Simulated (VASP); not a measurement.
# GaCuSe2 (I-42d) in VASP: settings compared

GaCuSe2 is run at these levels: r2SCAN, PBE; tasks: single point.

Program: VASP 6.6.1. These are calculated values, not measurements. Logs are shortened: lines on timing, memory, paths and dates and some standing lists are left out, and cuts for length are marked.

**Measured values to compare with.**

From “Growth and anisotropy of transport properties of CuGaSe2 single crystals”, 2018, pmc:6251020, for a bulk crystal of GaCuSe2: band gap 1.7 eV.

The results are compared with them further down.

**1. The cell of the first run**

It takes space group I-42d (No. 122, tetragonal). The conventional cell has a = 5.552 Å, b = 5.552 Å, c = 10.986 Å, α = 90.00°, β = 90.00°, γ = 90.00°. Ga (site symmetry -4) has 4 Se at 2.41 Å within 3.2 Å. Cu (site symmetry -4) has 4 Se at 2.38 Å within 3.1 Å. Se (site symmetry 2) has 2 Cu at 2.38 Å and 2 Ga at 2.41 Å within 3.1 Å.

**2. Single point, r2SCAN (21.16 Å³/atom)**

POSCAR reads:

```
GaCuSe2
1.0
   -2.7758032055      2.7758032055      5.4932221328
    2.7758032055     -2.7758032055      5.4932221328
    2.7758032055      2.7758032055     -5.4932221328
Ga Cu Se
2 2 4
Direct
    0.5000000000      0.5000000000      0.0000000000
    0.2500000000      0.7500000000      0.5000000000
    0.0000000000      0.0000000000      0.0000000000
    0.7500000000      0.2500000000      0.5000000000
    0.3750000000      0.3713580581      0.4963580581
    0.6286419419      0.1250000000      1.0036419419
    0.8750000000      0.8786419419      0.5036419419
    0.1213580581      0.6250000000     -0.0036419419
```

INCAR.step1 reads:

```
SYSTEM = GaCuSe2
ALGO = Normal
EDIFF = 1E-4
ENCUT = 520
GGA = PE
ISMEAR = 0
LASPH = .True.
LCHARG = .False.
LREAL = .False.
LWAVE = .True.
NBANDS = 46
NELM = 80
PREC = Accurate
SIGMA = 0.01
```

INCAR.step2 reads:

```
SYSTEM = GaCuSe2
ALGO = Normal
EDIFF = 1E-6
ENCUT = 520
ISIF = 2
ISMEAR = 0
ISTART = 1
LASPH = .True.
LCHARG = .False.
LMIXTAU = .True.
LREAL = .False.
LWAVE = .False.
METAGGA = R2SCAN
NBANDS = 46
NELM = 80
PREC = Accurate
SIGMA = 0.01
```

KPOINTS reads:

```
k-points
0
Gamma
  6 6 6
  0 0 0
```

Potentials or basis: VASP PAW PBE potentials, release 64 (Ga_d, Cu, Se).

Started as:

```sh
cat potpaw_PBE.64/Ga_d/POTCAR potpaw_PBE.64/Cu/POTCAR potpaw_PBE.64/Se/POTCAR > POTCAR
cp INCAR.step1 INCAR
mpirun -np 1 vasp_std > vasp.out
cp INCAR.step2 INCAR
mpirun -np 1 vasp_std > vasp.out
```

OUTCAR:

```text
SYSTEM = GaCuSe2
   EDIFF = 1E-6
   ENCUT = 520
   ISIF = 2
   ISMEAR = 0
   ISTART = 1
   LASPH = .True.
   LREAL = .False.
   METAGGA = R2SCAN
   NELM = 80
   PREC = Accurate

 ion  position               nearest neighbor table
   1  0.500  0.500  0.000-   6 2.41   8 2.41   7 2.41   5 2.41
   2  0.250  0.750  0.500-   5 2.41   7 2.41   6 2.41   8 2.41
   3  0.000  0.000  0.000-   8 2.38   6 2.38   7 2.38   5 2.38
   4  0.750  0.250  0.500-   5 2.38   6 2.38   7 2.38   8 2.38
   5  0.375  0.371  0.496-   4 2.38   3 2.38   2 2.41   1 2.41
   6  0.629  0.125  0.004-   3 2.38   4 2.38   1 2.41   2 2.41
   7  0.875  0.879  0.504-   3 2.38   4 2.38   2 2.41   1 2.41
   8  0.121  0.625  0.996-   3 2.38   4 2.38   1 2.41   2 2.41

  LATTYP: Found a body centered tetragonal cell.
 ALAT       =     5.5516064110
 C/A-ratio  =     1.9789667084

  Lattice vectors:

 A1 = (  -2.7758032055,   2.7758032055,   5.4932221328)
 A2 = (   2.7758032055,  -2.7758032055,   5.4932221328)
 A3 = (   2.7758032055,   2.7758032055,  -5.4932221328)

Analysis of symmetry for initial positions (statically):
=====================================================================
 Subroutine PRICEL returns:
 Original cell was already a primitive cell.

 Routine SETGRP: Setting up the symmetry group for a
 body centered tetragonal supercell.

 Subroutine GETGRP returns: Found  8 space group operations
 (whereof  4 operations were pure point group operations)
 out of a pool of 16 trial point group operations.

The static configuration has the point symmetry S_4 .
 The point group associated with its full space group is D_2d.

Analysis of symmetry for dynamics (positions and initial velocities):
=====================================================================
 Subroutine PRICEL returns:
 Original cell was already a primitive cell.

 Routine SETGRP: Setting up the symmetry group for a
 body centered tetragonal supercell.

 Subroutine GETGRP returns: Found  8 space group operations
 (whereof  4 operations were pure point group operations)
 out of a pool of 16 trial point group operations.

The dynamic configuration has the point symmetry S_4 .
 The point group associated with its full space group is D_2d.

 Subroutine INISYM returns: Found  8 space group operations
 (whereof  4 operations are pure point group operations),
 and found     1 'primitive' translations

----------------------------------------------------------------------------------------

                                     Primitive cell

  volume of cell :     169.3029

  direct lattice vectors                    reciprocal lattice vectors
    -2.775803205  2.775803205  5.493222133     0.000000000  0.180128043  0.091021260
     2.775803205 -2.775803205  5.493222133     0.180128043  0.000000000  0.091021260
     2.775803205  2.775803205 -5.493222133     0.180128043  0.180128043  0.000000000

  length of vectors
     6.751715061  6.751715061  6.751715061     0.201819181  0.201819181  0.254739522

  position of ions in fractional coordinates (direct lattice)
     0.500000000  0.500000000  0.000000000
     0.250000000  0.750000000  0.500000000
     0.000000000  0.000000000  0.000000000
     0.750000000  0.250000000  0.500000000
     0.375000000  0.371358058  0.496358058
     0.628641942  0.125000000  0.003641942
     0.875000000  0.878641942  0.503641942
     0.121358058  0.625000000  0.996358058

  ion indices of the primitive-cell ions
   primitive index   ion index
                 1           1
                 2           2
                 3           3
                 4           4
                 5           5
                 6           6
                 7           7
                 8           8

----------------------------------------------------------------------------------------

 KPOINTS: k-points

Automatic generation of k-mesh.
 Grid dimensions read from file:
 generate k-points for:    6    6    6

 Generating k-lattice:

  Cartesian coordinates                     Fractional coordinates (reciprocal lattice)
[... 45 lines left out ...]
   AEXX    =    0.0000 exact exchange contribution
   IVDW    =     0    specifies the selected vdW correction
   LEPSILON=     F    determine dielectric tensor
   LRPA    =     F    only Hartree local field effects (RPA)
 non-spin polarized calculation
 Gauss-broadening in eV      SIGMA  =   0.01
  energy-cutoff  :      520.00
  volume of cell :      169.30
 maximum number of plane-waves:      4589
   NGX = 25   NGY = 25   NGZ = 25

 number of electron      71.9999994 magnetization

 Free energy of the ion-electron system (eV)
  ---------------------------------------------------
  ext. energy  EPLUGINS =         0.00000000
  ---------------------------------------------------
  free energy    TOTEN  =      -106.36168912 eV

  energy without entropy =     -106.36168912  energy(sigma->0) =     -106.36168912

 E-fermi :   4.1789     XC(G=0): -10.3995

 val. band max:        4.1363381666   @ k =   0.0000   0.0000   0.0000
 cond. band min:       4.8535978778   @ k =   0.0000   0.0000   0.0000
 fundamental gap:      0.7172597112
 Fermi energy:         4.1788796461

 k-point     1 :       0.0000    0.0000    0.0000
  band No.  band energies     occupation
      1     -12.0742      2.00000
      2     -12.0742      2.00000
      3     -12.0736      2.00000
      4     -11.8893      2.00000
      5     -11.8721      2.00000
      6     -11.8721      2.00000
[... 38 lines left out ...]
     45       9.4678      0.00000
     46       9.7465      0.00000

 k-point     2 :       0.1667    0.0000    0.0000
  band No.  band energies     occupation
      1     -12.0813      2.00000
      2     -12.0752      2.00000
      3     -12.0684      2.00000
      4     -11.9019      2.00000
      5     -11.8815      2.00000
      6     -11.8708      2.00000
[... 38 lines left out ...]
     45       9.5778      0.00000
     46      10.0525      0.00000

 k-point     3 :       0.3333    0.0000    0.0000
  band No.  band energies     occupation
      1     -12.0925      2.00000
      2     -12.0795      2.00000
      3     -12.0555      2.00000
      4     -11.9337      2.00000
      5     -11.8850      2.00000
      6     -11.8687      2.00000
[... 1018 lines left out ...]
     45      10.1365      0.00000
     46      10.2440      0.00000

 k-point    24 :      -0.1667   -0.3333    0.1667
  band No.  band energies     occupation
      1     -12.0824      2.00000
      2     -12.0777      2.00000
      3     -12.0557      2.00000
      4     -11.9449      2.00000
      5     -11.8730      2.00000
      6     -11.8676      2.00000
[... 38 lines left out ...]
     45       9.6004      0.00000
     46       9.9814      0.00000

 [... further k-points ...]
[... 5 lines left out ...]
  --------------------------------------------------------------------------------------
  -------------------------------------------------------------------------------------
  Total        2.5498140      2.5498140      2.5063442      0.0000000     -0.0000000      0.0000000
  in kB       24.1298484     24.1298484     23.7184767      0.0000000     -0.0000000      0.0000000
  external PRESSURE =      23.9927245 kB  Pullay stress =       0.0000000 kB

 VOLUME and BASIS-vectors are now :
 -----------------------------------------------------------------------------
  energy-cutoff  :      520.00
  volume of cell :      169.30
      direct lattice vectors                 reciprocal lattice vectors
    -2.775803205  2.775803205  5.493222133     0.000000000  0.180128043  0.091021260
     2.775803205 -2.775803205  5.493222133     0.180128043  0.000000000  0.091021260
     2.775803205  2.775803205 -5.493222133     0.180128043  0.180128043  0.000000000

 POSITION                                       TOTAL-FORCE (eV/Angst)
 -----------------------------------------------------------------------------------
      0.00000      0.00000      5.49322        -0.000000      0.000000     -0.000000
      2.77580      0.00000      2.74661        -0.000000      0.000000     -0.000000
      0.00000      0.00000      0.00000        -0.000000      0.000000     -0.000000
      0.00000      2.77580      2.74661        -0.000000      0.000000      0.000000
      1.36768      1.38790      1.37331        -0.048336      0.000000     -0.000000
     -1.38790      1.40812      4.11992        -0.000000      0.048336     -0.000000
      1.40812      1.38790      6.86653         0.048336      0.000000     -0.000000
      4.16370      1.36768     -1.37331        -0.000000     -0.048336     -0.000000
 -----------------------------------------------------------------------------------
    total drift:                               -0.000060     -0.000060     -0.000434

  FREE ENERGIE OF THE ION-ELECTRON SYSTEM (eV)
  ---------------------------------------------------
  free  energy   TOTEN  =      -106.3616891185 eV

  energy  without entropy=     -106.3616891185  energy(sigma->0) =     -106.36168912
```

Run time: 12 min. Hardware: 1 thread of AMD EPYC 9R45 (Zen 5), shared host; peak memory 0.47 GiB.

Results:

```
Free energy            : -106.3617 eV
Pressure               : 2.4 GPa
Largest force          : 0.048 eV/Å
Band gap on the k mesh : 0.72 eV
```

Forces in eV/Å, atoms in the order of the input:
```
Ga   0.000  0.000  0.000
Ga   0.000  0.000  0.000
Cu   0.000  0.000  0.000
Cu   0.000  0.000  0.000
Se  -0.048  0.000  0.000
Se   0.000  0.048  0.000
Se   0.048  0.000  0.000
Se   0.000 -0.048  0.000
```

Caveat: semilocal functionals underestimate gaps, and a narrow one can read as zero; the PAW data sets were made with another functional, which shifts forces and pressure a little. r2SCAN opens gaps a little over a GGA but as a rule still falls short of measured ones.

**3. Single point, r2SCAN**

This run uses another cell than the first one, of 21.82 Å³/atom.

POSCAR, as its differences from that of step 2:

```diff
@@ -2,5 +2,5 @@
 1.0
-   -2.7758032055      2.7758032055      5.4932221328
-    2.7758032055     -2.7758032055      5.4932221328
-    2.7758032055      2.7758032055     -5.4932221328
+   -2.8041296844      2.8041296844      5.5492792916
+    2.8041296844     -2.8041296844      5.5492792916
+    2.8041296844      2.8041296844     -5.5492792916
 Ga Cu Se
```

INCAR.step1 reads:

```
SYSTEM = GaCuSe2
PREC = Accurate ; ENCUT = 520
ISMEAR = 0 ; SIGMA = 0.01
LREAL = .False. ; LASPH = .True.
NELM = 80 ; NBANDS = 46
GGA = PE ; ALGO = Normal
EDIFF = 1E-4 ; LWAVE = .True.
LCHARG = .False.
```

INCAR.step2 reads:

```
SYSTEM = GaCuSe2
PREC = Accurate ; ENCUT = 520
EDIFF = 1E-7 ; ISMEAR = 0
SIGMA = 0.01 ; LREAL = .False.
LASPH = .True. ; NELM = 80
ALGO = Normal ; ISIF = 2
LWAVE = .False. ; LCHARG = .True.
METAGGA = R2SCAN ; LMIXTAU = .True.
LELF = .True. ; LVHAR = .True.
NBANDS = 46 ; ISTART = 1
```

KPOINTS reads:

```
Automatic mesh
0
Gamma
  6 6 6
  0 0 0
```

Potentials or basis: VASP PAW PBE potentials, release 64 (Ga_d, Cu, Se).

Started as:

```sh
cat potpaw_PBE.64/Ga_d/POTCAR potpaw_PBE.64/Cu/POTCAR potpaw_PBE.64/Se/POTCAR > POTCAR
cp INCAR.step1 INCAR
mpirun -np 1 vasp_std > vasp.out
cp INCAR.step2 INCAR
mpirun -np 1 vasp_std > vasp.out
```

It took 17 min on 1 thread of AMD EPYC 9R45 (Zen 5), shared host; peak memory 0.53 GiB.

It converged, with:

```yaml
Free_energy: -106.4031 eV
Pressure: 0.1 GPa
Band_gap_on_the_k_mesh: 0.56 eV
```

Levels at points of the mesh, in eV from the valence-band top:
```tsv
k point	band 33	band 34	band 35	band 36	band 37	band 38	band 39	band 40
(0.00, 0.00, 0.00)	-1.53	-0.11	-0.11	0.00	0.56	2.16	2.45	4.25
(0.50, 0.00, 0.00)	-1.34	-1.20	-1.11	-0.55	2.40	2.80	3.49	4.45
(0.50, 0.50, 0.00)	-0.82	-0.82	-0.49	-0.49	1.41	1.41	3.73	3.73
(0.50, 0.50, 0.50)	-1.22	-1.22	-0.91	-0.91	2.01	2.01	2.18	2.18
```

Caveat: semilocal functionals underestimate gaps, and a narrow one can read as zero; the PAW data sets were made with another functional, which shifts forces and pressure a little.

**4. Single point, PBE**

This run uses another cell than the first one, of 21.82 Å³/atom.

INCAR reads:

```
ALGO     = Normal         # electronic algorithm
EDIFF    = 1E-6           # SCF threshold, eV
ENCUT    = 520            # plane-wave cutoff, eV
GGA      = PE             # functional
ISIF     = 2              # what is computed and relaxed
ISMEAR   = 0              # smearing method
LASPH    = True           # aspherical terms in the spheres
LCHARG   = False          # write CHGCAR
LREAL    = False          # projectors in reciprocal space
LWAVE    = False          # write WAVECAR
NBANDS   = 46             # bands
NELM     = 100            # most SCF steps
PREC     = Accurate       # precision mode
SIGMA    = 0.01           # smearing width, eV
```

KPOINTS reads:

```
k-points
0
Gamma
  6 6 6
```

POSCAR reads:

```
GaCuSe2
1.0
   -2.8041296777      2.8041296777      5.5492792372
    2.8041296777     -2.8041296777      5.5492792372
    2.8041296777      2.8041296777     -5.5492792372
Ga Cu Se
2 2 4
Direct
    0.5000000000      0.5000000000      0.0000000000
    0.2500000000      0.7500000000      0.5000000000
    0.0000000000      0.0000000000      0.0000000000
    0.7500000000      0.2500000000      0.5000000000
    0.3750000000      0.3713580549      0.4963580549
    0.6286419451      0.1250000000      1.0036419451
    0.8750000000      0.8786419451      0.5036419451
    0.1213580549      0.6250000000     -0.0036419451
```

Started as:

```sh
cat potpaw_PBE.64/Ga_d/POTCAR potpaw_PBE.64/Cu/POTCAR potpaw_PBE.64/Se/POTCAR > POTCAR
mpirun -np 1 vasp_std > vasp.out
```

Run time: 4.6 min. Hardware: 1 thread of AMD EPYC 9R45 (Zen 5), shared host; peak memory 0.49 GiB.

The run converged. Its results:

```
Free energy            : -31.0664 eV
Pressure               : 2.7 GPa
Largest force          : 0.153 eV/Å
Band gap on the k mesh : 0.20 eV
```

Forces on the atoms (eV/Å):
```
Ga   0.000  0.000  0.000
Ga   0.000  0.000  0.000
Cu   0.000  0.000  0.000
Cu   0.000  0.000  0.000
Se  -0.153  0.000  0.000
Se   0.000  0.153  0.000
Se   0.153  0.000  0.000
Se   0.000 -0.153  0.000
```

Levels at points of the mesh, in eV from the valence-band top:
```csv
k point,band 34,band 35,band 36,band 37,band 38,band 39
"(0.00, 0.00, 0.00)",-0.11,-0.11,0.00,0.20,1.92,2.22
"(0.50, 0.00, 0.00)",-1.23,-1.14,-0.57,2.15,2.53,3.20
"(0.50, 0.50, 0.00)",-0.83,-0.50,-0.50,1.12,1.12,3.36
"(0.50, 0.50, 0.50)",-1.23,-0.92,-0.92,1.80,1.80,1.94
```

Caveat: semilocal functionals underestimate gaps, and a narrow one can read as zero.

**5. Single point, r2SCAN**

This run uses another cell than the first one, of 21.82 Å³/atom.

POSCAR is that of step 4.

INCAR.step1 reads:

```
ALGO = Normal
EDIFF = 1E-4
ENCUT = 520
GGA = PE
ISMEAR = 0
LASPH = True
LCHARG = False
LREAL = False
LWAVE = True
NBANDS = 46
NELM = 60
PREC = Accurate
SIGMA = 0.01
```

INCAR.step2 reads:

```
ALGO = Normal
EDIFF = 1E-6
ENCUT = 520
ISIF = 2
ISMEAR = 0
ISTART = 1
LASPH = True
LCHARG = False
LMIXTAU = True
LREAL = False
LWAVE = False
METAGGA = R2SCAN
NBANDS = 46
NELM = 60
PREC = Accurate
SIGMA = 0.01
```

KPOINTS is that of step 4.

Started as:

```sh
cat potpaw_PBE.64/Ga_d/POTCAR potpaw_PBE.64/Cu/POTCAR potpaw_PBE.64/Se/POTCAR > POTCAR
cp INCAR.step1 INCAR
mpirun -np 1 vasp_std > vasp.out
cp INCAR.step2 INCAR
mpirun -np 1 vasp_std > vasp.out
```

It took 18 min on 1 thread of AMD EPYC 9R45 (Zen 5), shared host; peak memory 0.52 GiB.

It converged, with:

```
Free energy            : -106.4031 eV
Pressure               : 0.1 GPa
Band gap on the k mesh : 0.56 eV
```

Levels at points of the mesh, in eV from the valence-band top:
```tsv
k point	band 32	band 33	band 34	band 35	band 36	band 37	band 38	band 39	band 40	band 41
(0.00, 0.00, 0.00)	-1.65	-1.53	-0.11	-0.11	0.00	0.56	2.16	2.45	4.25	4.25
(0.50, 0.00, 0.00)	-1.36	-1.34	-1.20	-1.11	-0.55	2.40	2.80	3.49	4.45	4.53
(0.50, 0.50, 0.00)	-1.36	-0.82	-0.82	-0.49	-0.49	1.41	1.41	3.73	3.73	5.01
(0.50, 0.50, 0.50)	-1.25	-1.22	-1.22	-0.91	-0.91	2.01	2.01	2.18	2.18	3.22
```

Caveat: semilocal functionals underestimate gaps, and a narrow one can read as zero; the PAW data sets were made with another functional, which shifts forces and pressure a little.

**6. Overview**

| level | cell | gap on the mesh (eV) | pressure (GPa) | largest force (eV/Å) |
| --- | --- | --- | --- | --- |
| r2SCAN | a = 6.752 Å, angles 131.4, 131.4, 71.1°, 8 atoms | 0.72 | 2.4 | 0.05 |
| r2SCAN | a = 6.821 Å, angles 131.4, 131.4, 71.1°, 8 atoms | 0.56 | 0.1 | - |
| PBE | a = 6.821 Å, angles 131.4, 131.4, 71.1°, 8 atoms | 0.20 | 2.7 | 0.15 |

Alike in all rows: task single point; potentials or basis VASP PAW PBE potentials, release 64 (Ga_d, Cu, Se); no spin polarisation; k mesh 6 × 6 × 6; cutoff (eV) 520; smearing gaussian 0.01 eV.

Caveats: semilocal functionals underestimate gaps, and a narrow one can read as zero; the PAW data sets were made with another functional, which shifts forces and pressure a little (at least some runs).

Total energies depend on the potentials used, so only differences within one code and one set of settings carry meaning.

**7. Against experiment**

Step 3. A measured gap of GaCuSe2 is 1.7 eV (“Growth and anisotropy of transport properties of CuGaSe2 single crystals”, 2018, pmc:6251020); the calculated 0.56 eV misses it by -1.14 eV. So large a miss can be the level of theory's own, or it may mean another phase, state or a wrong row. 2 values of this kind are on record in papers (1.7 to 1.72 eV); this one was drawn at random among those near their median. Spin-orbit coupling on Ga, Se is left out. The value is that of r2SCAN, without temperature or zero-point motion.

Step 5. A measured gap of GaCuSe2 is 1.7 eV (“Growth and anisotropy of transport properties of CuGaSe2 single crystals”, 2018, pmc:6251020); the calculated 0.56 eV misses it by -1.14 eV. So large a miss can be the level of theory's own, or it may mean another phase, state or a wrong row. 2 values of this kind are on record in papers (1.7 to 1.72 eV); this one was drawn at random among those near their median. Spin-orbit coupling on Ga, Se is left out. The value is that of r2SCAN, without temperature or zero-point motion.
